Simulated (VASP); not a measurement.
The system is GaBAs2.

```
B Ga As
1.0
     1.84754    1.06668    6.12991
    -1.84754    1.06668    6.12991
     0.00000   -2.13336    6.12991
B Ga As
1 1 2
Direct
  0.99812 0.99812 0.99812
  0.49930 0.49930 0.49930
  0.36688 0.36688 0.36688
  0.88570 0.88570 0.88570
```

Base run:

```yaml
Program: VASP 6.6.1
Functional: r2SCAN
Potentials_or_basis: VASP PAW PBE potentials, release 64 (B, Ga_d, As)
Cutoff: 550 eV
k_mesh: 8 × 8 × 8
Occupations: gaussian, width 0.01 eV
Spin: no spin polarisation
```

Its results: band gap on the k mesh 0.61 eV; pressure 0.1 GPa; largest force 0.017 eV/Å.

Question: The run is repeated on the same cell with these changes: functional from r2SCAN to PBE; cutoff from 550 eV to 500 eV. What comes out?

Answer: Band gap on the k mesh 0.35 eV; pressure 2.8 GPa; largest force 0.180 eV/Å.

Caveats: semilocal functionals underestimate gaps, and a narrow one can read as zero; the PAW data sets were made with another functional, which shifts forces and pressure a little (at least some runs).

A k mesh can miss the band edges.

Wall-clock times with 4 atoms in the input: PBE single point, 2.6 min; r2SCAN single point, 17 min. They ran on one MPI rank of Intel Xeon 8481C. Launch command: `mpirun -np 1 vasp_std > vasp.out`. Each time covers all that its run computed. The hosts were shared, so the times are rough.
